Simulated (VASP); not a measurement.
# BeCr3 (Pm-3m) in VASP: further runs

Runs on BeCr3. Level: r2SCAN. Tasks: single point, relaxation of cell and atoms.

All numbers are computed with VASP 6.6.1; they aren't measurements. Logs are shortened: lines on timing, memory, paths and dates and some standing lists are left out, and cuts for length are marked.

## Step 1: The cell of the first run

It takes space group Pm-3m (No. 221, cubic). Conventional cell: a = 3.487 Å, b = 3.487 Å, c = 3.487 Å, α = 90.00°, β = 90.00°, γ = 90.00°. Within 3.3 Å of Be (site symmetry m-3m) lie 12 Cr at 2.47 Å. Within 3.3 Å of Cr (site symmetry 4/mmm) lie 4 Be at 2.47 Å and 8 Cr at 2.47 Å.

## Step 2: Single point, r2SCAN

POSCAR reads:

```
BeCr3
1.0
    3.4866509085      0.0000000000      0.0000000000
    0.0000000000      3.4866509085      0.0000000000
    0.0000000000      0.0000000000      3.4866509085
Be Cr
1 3
Direct
    0.0000000000      0.0000000000      0.0000000000
    0.0000000000      0.5000000000      0.5000000000
    0.5000000000      0.0000000000      0.5000000000
    0.5000000000      0.5000000000      0.0000000000
```

INCAR.step1 reads:

```
SYSTEM = BeCr3
  PREC = Accurate
  ENCUT = 520
  ISMEAR = 0
  SIGMA = 0.1
  LREAL = .False.
  LASPH = .True.
  NELM = 100
  NBANDS = 27
  GGA = PE
  ALGO = Normal
  EDIFF = 1E-4
  LWAVE = .True.
  LCHARG = .False.
```

INCAR.step2 reads:

```
SYSTEM = BeCr3
  PREC = Accurate
  ENCUT = 520
  EDIFF = 1E-7
  ISMEAR = 0
  SIGMA = 0.1
  LREAL = .False.
  LASPH = .True.
  NELM = 100
  ALGO = Normal
  ISIF = 2
  LWAVE = .False.
  LCHARG = .False.
  METAGGA = R2SCAN
  LMIXTAU = .True.
  NBANDS = 27
  ISTART = 1
```

KPOINTS reads:

```
regular mesh
0
Gamma
  6 6 6
  0 0 0
```

Potentials or basis: VASP PAW PBE potentials, release 64 (Be, Cr_pv).

On the command line:

```console
> cat potpaw_PBE.64/Be/POTCAR potpaw_PBE.64/Cr_pv/POTCAR > POTCAR
> cp INCAR.step1 INCAR
> mpirun -np 1 vasp_std > vasp.out
> cp INCAR.step2 INCAR
> mpirun -np 1 vasp_std > vasp.out
```

OUTCAR:

```text
SYSTEM = BeCr3
   PREC = Accurate
   ENCUT = 520
   EDIFF = 1E-7
   ISMEAR = 0
   LREAL = .False.
   LASPH = .True.
   NELM = 100
   ISIF = 2
   METAGGA = R2SCAN
   ISTART = 1

 ion  position               nearest neighbor table
   1  0.000  0.000  0.000-   2 2.47   3 2.47   4 2.47   2 2.47   3 2.47   2 2.47   4 2.47   2 2.47
                             3 2.47   4 2.47   3 2.47   4 2.47
   2  0.000  0.500  0.500-   1 2.47   3 2.47   4 2.47   1 2.47   4 2.47   1 2.47   3 2.47   1 2.47
                             3 2.47   4 2.47   4 2.47   3 2.47
   3  0.500  0.000  0.500-   1 2.47   2 2.47   4 2.47   1 2.47   4 2.47   2 2.47   4 2.47   4 2.47
                             1 2.47   2 2.47   1 2.47   2 2.47
   4  0.500  0.500  0.000-   1 2.47   2 2.47   3 2.47   2 2.47   3 2.47   1 2.47   3 2.47   3 2.47
                             1 2.47   2 2.47   2 2.47   1 2.47

  LATTYP: Found a simple cubic cell.
 ALAT       =     3.4866509085

  Lattice vectors:

 A1 = (   3.4866509085,   0.0000000000,   0.0000000000)
 A2 = (   0.0000000000,   3.4866509085,   0.0000000000)
 A3 = (   0.0000000000,   0.0000000000,   3.4866509085)

Analysis of symmetry for initial positions (statically):
=====================================================================
 Subroutine PRICEL returns:
 Original cell was already a primitive cell.

 Routine SETGRP: Setting up the symmetry group for a
 simple cubic supercell.

 Subroutine GETGRP returns: Found 48 space group operations
 (whereof 48 operations were pure point group operations)
 out of a pool of 48 trial point group operations.

The static configuration has the point symmetry O_h .

Analysis of symmetry for dynamics (positions and initial velocities):
=====================================================================
 Subroutine PRICEL returns:
 Original cell was already a primitive cell.

 Routine SETGRP: Setting up the symmetry group for a
 simple cubic supercell.

 Subroutine GETGRP returns: Found 48 space group operations
 (whereof 48 operations were pure point group operations)
 out of a pool of 48 trial point group operations.

The dynamic configuration has the point symmetry O_h .

 Subroutine INISYM returns: Found 48 space group operations
 (whereof 48 operations are pure point group operations),
 and found     1 'primitive' translations

----------------------------------------------------------------------------------------

                                     Primitive cell

  volume of cell :      42.3863

  direct lattice vectors                    reciprocal lattice vectors
     3.486650909  0.000000000  0.000000000     0.286808180  0.000000000  0.000000000
     0.000000000  3.486650909  0.000000000     0.000000000  0.286808180  0.000000000
     0.000000000  0.000000000  3.486650909     0.000000000  0.000000000  0.286808180

  length of vectors
     3.486650909  3.486650909  3.486650909     0.286808180  0.286808180  0.286808180

  position of ions in fractional coordinates (direct lattice)
     0.000000000  0.000000000  0.000000000
     0.000000000  0.500000000  0.500000000
     0.500000000  0.000000000  0.500000000
     0.500000000  0.500000000  0.000000000

  ion indices of the primitive-cell ions
   primitive index   ion index
                 1           1
                 2           2
                 3           3
                 4           4

----------------------------------------------------------------------------------------

 KPOINTS: regular mesh

Automatic generation of k-mesh.
 Grid dimensions read from file:
 generate k-points for:    6    6    6

 Generating k-lattice:

  Cartesian coordinates                     Fractional coordinates (reciprocal lattice)
     0.047801363  0.000000000  0.000000000     0.166666667  0.000000000  0.000000000
     0.000000000  0.047801363  0.000000000     0.000000000  0.166666667  0.000000000
     0.000000000  0.000000000  0.047801363     0.000000000  0.000000000  0.166666667

  Length of vectors
     0.047801363  0.047801363  0.047801363

[... 55 lines left out ...]
      3     -34.7639      2.00000
      4     -34.4685      2.00000
      5     -34.4685      2.00000
      6     -34.4353      2.00000
[... 19 lines left out ...]
     26      13.1197      0.00000
     27      13.5287      0.00000

 k-point     4 :       0.5000    0.0000    0.0000
  band No.  band energies     occupation
      1     -34.7886      2.00000
      2     -34.7886      2.00000
      3     -34.6008      2.00000
      4     -34.5250      2.00000
      5     -34.5005      2.00000
      6     -34.5005      2.00000
[... 19 lines left out ...]
     26      13.1205      0.00000
     27      13.5279      0.00000

 k-point     5 :       0.1667    0.1667    0.0000
  band No.  band energies     occupation
      1     -34.9361      2.00000
      2     -34.8829      2.00000
      3     -34.8112      2.00000
      4     -34.4924      2.00000
      5     -34.4402      2.00000
      6     -34.3849      2.00000
[... 19 lines left out ...]
     26      12.8007      0.00000
     27      13.5118      0.00000

 k-point     6 :       0.3333    0.1667    0.0000
  band No.  band energies     occupation
      1     -34.8891      2.00000
      2     -34.8043      2.00000
      3     -34.6910      2.00000
      4     -34.5785      2.00000
      5     -34.4700      2.00000
      6     -34.3966      2.00000
[... 324 lines left out ...]
      1     -35.0964      2.00000
      2     -34.7800      2.00000
      3     -34.7800      2.00000
      4     -34.7702      2.00000
      5     -34.3281      2.00000
      6     -34.3281      2.00000
[... 19 lines left out ...]
     26      12.9596      0.00000
     27      13.5159      0.00000

 k-point    18 :       0.5000    0.3333    0.3333
  band No.  band energies     occupation
      1     -35.1292      2.00000
      2     -34.8379      2.00000
      3     -34.8177      2.00000
      4     -34.7772      2.00000
      5     -34.3113      2.00000
      6     -34.2064      2.00000
[... 19 lines left out ...]
     26      12.6960      0.00000
     27      13.5491      0.00000

 k-point    19 :       0.5000    0.5000    0.3333
  band No.  band energies     occupation
      1     -35.1804      2.00000
      2     -34.8774      2.00000
      3     -34.8270      2.00000
      4     -34.8270      2.00000
      5     -34.2107      2.00000
      6     -34.1964      2.00000
[... 19 lines left out ...]
     26      12.5327      0.00000
     27      13.1328      0.00000

 k-point    20 :       0.5000    0.5000    0.5000
  band No.  band energies     occupation
      1     -35.2439      2.00000
      2     -34.8767      2.00000
      3     -34.8767      2.00000
      4     -34.8767      2.00000
      5     -34.1487      2.00000
      6     -34.1487      2.00000
[... 19 lines left out ...]
     26      12.8033      0.00000
     27      12.8033      0.00000

------------------------ aborting loop because EDIFF is reached ----------------------------------------

  FORCE on cell =-STRESS in cart. coord.  units (eV):
  Direction    XX          YY          ZZ          XY          YZ          ZX
  --------------------------------------------------------------------------------------
  -------------------------------------------------------------------------------------
  Total        0.1484223      0.1484223      0.1484223      0.0000000      0.0000000      0.0000000
  in kB        5.6102768      5.6102768      5.6102768      0.0000000      0.0000000      0.0000000
  external PRESSURE =       5.6102768 kB  Pullay stress =       0.0000000 kB

 VOLUME and BASIS-vectors are now :
 -----------------------------------------------------------------------------
  energy-cutoff  :      520.00
  volume of cell :       42.39
      direct lattice vectors                 reciprocal lattice vectors
     3.486650909  0.000000000  0.000000000     0.286808180  0.000000000  0.000000000
     0.000000000  3.486650909  0.000000000     0.000000000  0.286808180  0.000000000
     0.000000000  0.000000000  3.486650909     0.000000000  0.000000000  0.286808180

 POSITION                                       TOTAL-FORCE (eV/Angst)
 -----------------------------------------------------------------------------------
      0.00000      0.00000      0.00000         0.000000      0.000000      0.000000
      0.00000      1.74333      1.74333         0.000000      0.000000      0.000000
      1.74333      0.00000      1.74333         0.000000      0.000000      0.000000
      1.74333      1.74333      0.00000         0.000000      0.000000      0.000000
 -----------------------------------------------------------------------------------
    total drift:                                0.000000      0.000000      0.000000

  FREE ENERGIE OF THE ION-ELECTRON SYSTEM (eV)
  ---------------------------------------------------
  free  energy   TOTEN  =       -48.2535294166 eV

  energy  without entropy=      -48.2415105933  energy(sigma->0) =      -48.24752000
```

It took 50 s on 1 thread of Intel Xeon 6975P-C (Granite Rapids), shared host; peak memory 0.17 GiB.

Results:

```yaml
Free_energy: -48.2535 eV
Pressure: 0.6 GPa
Band_gap_on_the_k_mesh: zero (bands 19 and 20 overlap by 1.13 eV)
```

Levels at points of the mesh, in eV from the Fermi level:
```csv
k point,band 16,band 17,band 18,band 19,band 20,band 21,band 22,band 23
"(0.00, 0.00, 0.00)",-3.29,0.69,0.69,0.69,1.78,1.78,1.78,2.11
"(0.50, 0.00, 0.00)",-1.61,-1.00,-1.00,-0.16,-0.04,0.57,0.70,0.70
"(0.50, 0.50, 0.00)",-1.88,-1.88,-0.84,-0.84,0.37,0.48,0.48,1.06
"(0.50, 0.50, 0.50)",-1.23,-0.95,-0.95,-0.95,0.73,0.73,0.73,0.85
```

Caveat: the PAW data sets were made with another functional, which shifts forces and pressure a little; the run has no spin polarisation. Spin polarisation is off, so any magnetic state and its effect on volume and gap are missing.

## Step 3: Single point, r2SCAN, collinear spin, ferromagnetic start

This run uses another cell than the first one, of 10.82 Å³/atom.

POSCAR reads:

```
BeCr3
1.0
    3.5112140000      0.0000000000      0.0000000000
    0.0000000000      3.5112140000      0.0000000000
    0.0000000000      0.0000000000      3.5112140000
Be Cr
1 3
Direct
    0.0000000000      0.0000000000      0.0000000000
    0.0000000000      0.5000000000      0.5000000000
    0.5000000000      0.0000000000      0.5000000000
    0.5000000000      0.5000000000      0.0000000000
```

INCAR.step1 reads:

```
SYSTEM = BeCr3
ALGO = Normal ; EDIFF = 1E-4
ENCUT = 520 ; GGA = PE
ISMEAR = 0 ; ISPIN = 2
LASPH = .TRUE. ; LCHARG = .FALSE.
LMAXMIX = 4 ; LREAL = .FALSE.
LWAVE = .TRUE. ; MAGMOM = 0 3 3 3
NBANDS = 31 ; NELM = 150
PREC = Accurate ; SIGMA = 0.1
```

INCAR.step2 reads:

```
SYSTEM = BeCr3
ALGO = Normal ; EDIFF = 1E-7
ENCUT = 520 ; ISIF = 2
ISMEAR = 0 ; ISPIN = 2
ISTART = 1 ; LASPH = .TRUE.
LCHARG = .FALSE. ; LMAXMIX = 4
LMIXTAU = .TRUE. ; LORBIT = 11
LREAL = .FALSE. ; LWAVE = .FALSE.
MAGMOM = 0 3 3 3 ; METAGGA = R2SCAN
NBANDS = 31 ; NELM = 150
PREC = Accurate ; SIGMA = 0.1
```

KPOINTS reads:

```
k-points
0
G
  6 6 6
  0 0 0
```

Potentials or basis: VASP PAW PBE potentials, release 64 (Be, Cr_pv).

On the command line:

```console
> cat potpaw_PBE.64/Be/POTCAR potpaw_PBE.64/Cr_pv/POTCAR > POTCAR
> cp INCAR.step1 INCAR
> mpirun -np 1 vasp_std > vasp.out
> cp INCAR.step2 INCAR
> mpirun -np 1 vasp_std > vasp.out
```

It took 88 s on 1 thread of Intel Xeon 6975P-C (Granite Rapids), shared host; peak memory 0.2 GiB.

It converged, with:

```
Free energy                                           : -48.2435 eV
Pressure                                              : -4.1 GPa
Band gap on the k mesh                                : zero (filled and empty bands overlap)
Net moment                                            : 0.00 μB per cell
Valence electrons inside the program's atomic spheres : Be 1.18; Cr 11.25
```

Levels at points of the mesh, in eV from the Fermi level:
Spin up:
```
           k point  band 16  band 17  band 18  band 19  band 20  band 21  band 22  band 23
(0.00, 0.00, 0.00)    -3.20     0.67     0.67     0.67     1.74     1.74     1.74     2.06
(0.50, 0.00, 0.00)    -1.56    -0.99    -0.99    -0.16    -0.03     0.56     0.69     0.69
(0.50, 0.50, 0.00)    -1.83    -1.83    -0.82    -0.82     0.36     0.47     0.47     1.03
(0.50, 0.50, 0.50)    -1.22    -0.93    -0.93    -0.93     0.72     0.72     0.72     0.77
```
Spin down:
```
           k point  band 16  band 17  band 18  band 19  band 20  band 21  band 22  band 23
(0.00, 0.00, 0.00)    -3.20     0.67     0.67     0.67     1.74     1.74     1.74     2.06
(0.50, 0.00, 0.00)    -1.56    -0.99    -0.99    -0.16    -0.03     0.56     0.69     0.69
(0.50, 0.50, 0.00)    -1.83    -1.83    -0.82    -0.82     0.36     0.47     0.47     1.03
(0.50, 0.50, 0.50)    -1.22    -0.93    -0.93    -0.93     0.72     0.72     0.72     0.77
```

Caveat: the cell stands under tension; the moments typed at the start vanished in this run; the PAW data sets were made with another functional, which shifts forces and pressure a little.

## Step 4: Relaxation of cell and atoms, r2SCAN

This run uses another cell than the first one, of 10.82 Å³/atom.

POSCAR is that of step 3.

INCAR.step1 reads:

```
SYSTEM = BeCr3
  PREC = Accurate
  ENCUT = 600
  ISMEAR = 0
  SIGMA = 0.1
  LREAL = .False.
  LASPH = .True.
  NELM = 60
  GGA = PE
  ALGO = Normal
  EDIFF = 1E-4
  LWAVE = .True.
  LCHARG = .False.
```

INCAR.step2 reads:

```
SYSTEM = BeCr3
  PREC = Accurate
  ENCUT = 600
  EDIFF = 1E-6
  ISMEAR = 0
  SIGMA = 0.1
  LREAL = .False.
  LASPH = .True.
  NELM = 60
  ALGO = Normal
  ISIF = 3
  LWAVE = .False.
  LCHARG = .False.
  METAGGA = R2SCAN
  LMIXTAU = .True.
  IBRION = 2
  NSW = 90
  EDIFFG = -0.04
  ISTART = 1
```

KPOINTS reads:

```
Automatic mesh
0
Gamma
  6 6 6
  0 0 0
```

On the command line:

```console
> cat potpaw_PBE.64/Be/POTCAR potpaw_PBE.64/Cr_pv/POTCAR > POTCAR
> cp INCAR.step1 INCAR
> mpirun -np 1 vasp_std > vasp.out
> cp INCAR.step2 INCAR
> mpirun -np 1 vasp_std > vasp.out
```

It took 1.8 min on 1 thread of Intel Xeon 6975P-C (Granite Rapids), shared host; peak memory 0.18 GiB.

Results (log left out):

- Free energy: -48.2556 eV
- Relaxed volume: 10.62 Å³/atom
- Relaxed cell: a = 3.489 Å, b = 3.489 Å, c = 3.489 Å, α = 90.00°, β = 90.00°, γ = 90.00°
- Space group after relaxing (to 0.1 Å): Pm-3m (No. 221)
- Energy gained by relaxing: 2.8 meV/atom
- Ionic steps: 3
- Pressure after relaxing: 0.1 GPa
- Band gap on the k mesh: zero (bands 19 and 20 overlap by 1.13 eV)

Step by step:
```
step  energy change (eV)  largest force (eV/Å)  pressure (GPa)  volume (Å³)
   1              0.0000                0.0000           -4.24        43.29
   2              0.0046                0.0000            5.57        41.52
   3             -0.0111                0.0000            0.11        42.46
```

Final structure:
```
Be Cr
1.0
     3.48871    0.00000    0.00000
     0.00000    3.48871    0.00000
     0.00000    0.00000    3.48871
Be Cr
1 3
Cartesian
  0.0000 0.0000 0.0000
  0.0000 1.7444 1.7444
  1.7444 0.0000 1.7444
  1.7444 1.7444 0.0000
```

Levels at points of the mesh, in eV from the Fermi level:
| k point | band 16 | band 17 | band 18 | band 19 | band 20 | band 21 | band 22 | band 23 |
| --- | --- | --- | --- | --- | --- | --- | --- | --- |
| (0.00, 0.00, 0.00) | -3.28 | 0.68 | 0.68 | 0.68 | 1.77 | 1.77 | 1.77 | 2.11 |
| (0.50, 0.00, 0.00) | -1.60 | -1.00 | -1.00 | -0.16 | -0.04 | 0.57 | 0.70 | 0.70 |
| (0.50, 0.50, 0.00) | -1.88 | -1.88 | -0.83 | -0.83 | 0.37 | 0.48 | 0.48 | 1.06 |
| (0.50, 0.50, 0.50) | -1.23 | -0.95 | -0.95 | -0.95 | 0.73 | 0.73 | 0.73 | 0.84 |

Caveat: the PAW data sets were made with another functional, which shifts forces and pressure a little; the run has no spin polarisation. Spin polarisation is off, so any magnetic state and its effect on volume and gap are missing.

## Step 5: Single point, r2SCAN

POSCAR reads:

```
BeCr3
1.0
    3.4869907542      0.0000000000      0.0000000000
    0.0000000000      3.4869907542      0.0000000000
    0.0000000000      0.0000000000      3.4869907542
Be Cr
1 3
Direct
    0.0000000000      0.0000000000      0.0000000000
    0.0000000000      0.5000000000      0.5000000000
    0.5000000000      0.0000000000      0.5000000000
    0.5000000000      0.5000000000      0.0000000000
```

INCAR.step1 reads:

```
SYSTEM = BeCr3
PREC = Accurate ; ENCUT = 520
ISMEAR = 0 ; SIGMA = 0.1
LREAL = .FALSE. ; LASPH = .TRUE.
NELM = 80 ; NBANDS = 27
GGA = PE ; ALGO = Normal
EDIFF = 1E-4 ; LWAVE = .TRUE.
LCHARG = .FALSE.
```

INCAR.step2 reads:

```
SYSTEM = BeCr3
PREC = Accurate ; ENCUT = 520
EDIFF = 1E-6 ; ISMEAR = 0
SIGMA = 0.1 ; LREAL = .FALSE.
LASPH = .TRUE. ; NELM = 80
ALGO = Normal ; ISIF = 2
LWAVE = .FALSE. ; LCHARG = .FALSE.
METAGGA = R2SCAN ; LMIXTAU = .TRUE.
NBANDS = 27 ; ISTART = 1
```

KPOINTS reads:

```
Automatic mesh
0
G
  14 14 14
  0 0 0
```

On the command line:

```console
> cat potpaw_PBE.64/Be/POTCAR potpaw_PBE.64/Cr_pv/POTCAR > POTCAR
> cp INCAR.step1 INCAR
> mpirun -np 1 vasp_std > vasp.out
> cp INCAR.step2 INCAR
> mpirun -np 1 vasp_std > vasp.out
```

It took 3.3 min on 1 thread of Intel Xeon 6975P-C (Granite Rapids), shared host; peak memory 0.25 GiB.

Results (log left out):

```yaml
Free_energy: -48.2716 eV
Pressure: 0.5 GPa
Band_gap_on_the_k_mesh: zero (bands 19 and 20 overlap by 1.35 eV)
```

Levels at points of the mesh, in eV from the Fermi level:
```csv
k point,band 17,band 18,band 19,band 20,band 21,band 22
"(0.00, 0.00, 0.00)",0.72,0.72,0.72,1.80,1.80,1.80
"(0.50, 0.00, 0.00)",-0.97,-0.97,-0.14,-0.01,0.60,0.73
"(0.50, 0.50, 0.00)",-1.86,-0.81,-0.81,0.40,0.51,0.51
"(0.50, 0.50, 0.50)",-0.93,-0.93,-0.93,0.76,0.76,0.76
```

Caveat: the PAW data sets were made with another functional, which shifts forces and pressure a little; the run has no spin polarisation.

## Step 6: The runs side by side

| task | cell | k mesh | cutoff (eV) | gap on the mesh (eV) | pressure (GPa) |
| --- | --- | --- | --- | --- | --- |
| single point | a = 3.487 Å, 4 atoms | 6 × 6 × 6 | 520 | none | 0.6 |
| relaxation of cell and atoms | relaxed from a = 3.511 Å, 4 atoms | 6 × 6 × 6 | 600 | none | 0.1 |
| single point | a = 3.487 Å, 4 atoms | 14 × 14 × 14 | 520 | none | 0.5 |

Alike in all rows: level r2SCAN; potentials or basis VASP PAW PBE potentials, release 64 (Be, Cr_pv); no spin polarisation; smearing gaussian 0.1 eV.

Caveats: the PAW data sets were made with another functional, which shifts forces and pressure a little; the run has no spin polarisation.

Absolute energies hang on the potentials; compare differences alone.
